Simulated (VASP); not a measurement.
Here is a VASP 6.6.1 calculation.

Contents of INCAR:

```
SYSTEM = Zn24CF48
PREC = Accurate
ENCUT = 520
EDIFF = 1E-6
ISMEAR = -1
SIGMA = 0.05
LREAL = Auto
LASPH = .TRUE.
NELM = 120
ALGO = Normal
ISIF = 2
LWAVE = .FALSE.
LCHARG = .FALSE.
GGA = PS
NBANDS = 356
ISYM = 0
GGA_COMPAT = .FALSE.
NCORE = 4
```

The input KPOINTS:

```
Automatic mesh
0
Gamma
  1 1 1
  0.25 0.25 0.25
```

File POSCAR:

```
Zn24CF48
1.0
    9.4342360000      0.0000000000      0.0000000000
    0.0000000000      9.4342360000      0.0000000000
    0.0000000000      0.0000000000      9.3858630000
Zn F C
24 48 1
Direct
    0.9999320000      0.9987590000      0.9966340000
    0.9995280000      0.9985320000      0.3303240000
    0.0065090000      0.9948210000      0.6660570000
    0.9977900000      0.5074190000      0.0004220000
    0.0081810000      0.5089340000      0.3299320000
    0.0052220000      0.5071060000      0.6701140000
    0.4987130000      0.0040370000      0.9992860000
    0.5047400000      0.0049630000      0.3329930000
    0.4877870000      0.0015700000      0.6654920000
    0.5009020000      0.5004000000      0.0035420000
    0.4816220000      0.5077130000      0.3274900000
    0.5215970000      0.4902890000      0.6736670000
    0.2435940000      0.2509190000      0.1617660000
    0.2447280000      0.2515230000      0.4978680000
    0.2468750000      0.2547770000      0.8317300000
    0.2526320000      0.7586860000      0.1634400000
    0.2576430000      0.7512660000      0.4976500000
    0.2542270000      0.7431350000      0.8325690000
    0.7474080000      0.2468470000      0.1661810000
    0.7989050000      0.2735580000      0.4936450000
    0.7605460000      0.2541980000      0.8420660000
    0.7454390000      0.7507380000      0.1691760000
    0.7482950000      0.7523110000      0.5015280000
    0.7494940000      0.7582550000      0.8350070000
    0.1469750000      0.1550630000      0.9955920000
    0.1482420000      0.1535770000      0.3305380000
    0.1469180000      0.1514170000      0.6673790000
    0.1524750000      0.6588770000      0.9995400000
    0.1575830000      0.6565210000      0.3322440000
    0.1533520000      0.6557030000      0.6625350000
    0.6508560000      0.1536950000      0.9977640000
    0.6692390000      0.1337230000      0.3211660000
    0.6006520000      0.1999990000      0.6711020000
    0.6482700000      0.6599230000      0.0012190000
    0.6478150000      0.6473240000      0.3388630000
    0.6503400000      0.6652520000      0.6705300000
    0.3524090000      0.3451730000      0.9993220000
    0.3190560000      0.3669770000      0.3238930000
    0.3324580000      0.3502320000      0.6648680000
    0.3531990000      0.8479080000      0.9943000000
    0.3574520000      0.8451700000      0.3312290000
    0.3504150000      0.8415500000      0.6678940000
    0.8566120000      0.3459070000      0.0098930000
    0.8684760000      0.3487460000      0.3141250000
    0.8804980000      0.3379660000      0.6916370000
    0.8480230000      0.8486340000      0.0016970000
    0.8458780000      0.8473420000      0.3348900000
    0.8539340000      0.8475440000      0.6644880000
    0.1012140000      0.4119720000      0.1598690000
    0.0887130000      0.4010370000      0.4992050000
    0.1070220000      0.4162580000      0.8396320000
    0.1015290000      0.9044970000      0.1651010000
    0.1013360000      0.9004360000      0.4952570000
    0.1017010000      0.9004190000      0.8338680000
    0.5940420000      0.4033270000      0.1787520000
    0.5182310000      0.3032310000      0.4588030000
    0.6204030000      0.4091410000      0.8609470000
    0.5941600000      0.9000360000      0.1636120000
    0.6012500000      0.9126350000      0.5062130000
    0.6035310000      0.9183370000      0.8267270000
    0.4001490000      0.1010500000      0.1677190000
    0.3818030000      0.0821230000      0.4969950000
    0.3927730000      0.0950240000      0.8338810000
    0.3996000000      0.6045210000      0.1586390000
    0.4077380000      0.5945680000      0.5007050000
    0.4081450000      0.5903440000      0.8271730000
    0.9050540000      0.0944570000      0.1624700000
    0.9087300000      0.0992410000      0.4999510000
    0.8918530000      0.0883150000      0.8297170000
    0.9019360000      0.6060360000      0.1679400000
    0.8968980000      0.5935360000      0.5003430000
    0.9001920000      0.6030530000      0.8343160000
    0.6157310000      0.3343820000      0.5649900000
```

Potentials or basis: VASP PAW PBE potentials, release 64 (Zn, F, C).

The run is started by

```console
$ cat potpaw_PBE.64/Zn/POTCAR potpaw_PBE.64/F/POTCAR potpaw_PBE.64/C/POTCAR > POTCAR
$ mpirun -np 4 vasp_std > vasp.out
```

Question: Estimate the largest force.

Answer: 0.357 eV/Å.

Question: Estimate the pressure.

Answer: 2.2 GPa.

Question: What does it give for the band gap on the k mesh?

Answer: 1.86 eV.

Forces on the atoms (eV/Å):
```
Zn   0.002 -0.001 -0.007
Zn  -0.008 -0.003  0.005
Zn  -0.015 -0.002 -0.002
Zn  -0.017  0.007 -0.003
Zn  -0.006  0.005  0.001
Zn  -0.004  0.007 -0.002
Zn   0.009  0.003  0.004
Zn  -0.015 -0.007  0.010
Zn   0.021  0.012  0.006
Zn  -0.010  0.009  0.022
Zn   0.030 -0.033  0.030
Zn   0.006 -0.027 -0.049
Zn  -0.005 -0.012 -0.003
Zn   0.013 -0.002 -0.024
Zn  -0.008 -0.008  0.021
Zn  -0.001 -0.010  0.006
Zn  -0.003 -0.005  0.006
Zn  -0.002 -0.003  0.000
Zn   0.006  0.031 -0.011
Zn  -0.049  0.022  0.023
Zn  -0.016 -0.022 -0.035
Zn   0.000 -0.005  0.009
Zn  -0.001 -0.006 -0.009
Zn   0.000  0.003  0.006
F   -0.012 -0.012 -0.007
F   -0.011 -0.009  0.000
F    0.003  0.006 -0.001
F   -0.021 -0.015  0.007
F    0.002  0.004 -0.010
F   -0.001  0.003 -0.009
F   -0.018 -0.016 -0.009
F    0.016 -0.005  0.063
F   -0.019 -0.055  0.040
F   -0.022 -0.015 -0.010
F   -0.013 -0.016 -0.002
F   -0.034 -0.020 -0.004
F    0.014  0.006  0.001
F    0.006  0.025  0.024
F    0.049  0.056 -0.011
F    0.015  0.008 -0.004
F    0.026  0.015 -0.002
F    0.010  0.003  0.005
F    0.024  0.018  0.014
F    0.018  0.004 -0.030
F    0.032 -0.011 -0.019
F    0.013  0.009  0.017
F    0.015  0.015 -0.001
F    0.009  0.004  0.003
F    0.020 -0.014  0.005
F    0.003 -0.022  0.003
F    0.020 -0.006 -0.003
F    0.002  0.004 -0.002
F    0.010 -0.011 -0.004
F    0.025 -0.022  0.005
F    0.021 -0.023  0.003
F   -0.233 -0.088 -0.255
F    0.005  0.007 -0.036
F   -0.001 -0.005  0.000
F    0.017 -0.006 -0.006
F    0.020  0.000  0.002
F   -0.013  0.008  0.005
F   -0.023  0.010 -0.012
F   -0.020  0.020  0.000
F   -0.021  0.028 -0.018
F    0.002  0.002  0.062
F   -0.012  0.007 -0.013
F   -0.026  0.027  0.002
F   -0.003 -0.014  0.003
F   -0.007 -0.013 -0.011
F   -0.004  0.007  0.003
F   -0.013  0.003 -0.004
F   -0.017  0.013 -0.005
C    0.219  0.137  0.213
```

Caveat: the PAW data sets were made with another functional, which shifts forces and pressure a little.

Cost: the PBEsol single point behind this (73 atoms in its input) needed 12 min of wall time on 4 MPI ranks of Intel Xeon Platinum 8259CL (Skylake/Cascade Lake). The host was shared with other jobs, which can slow a run.
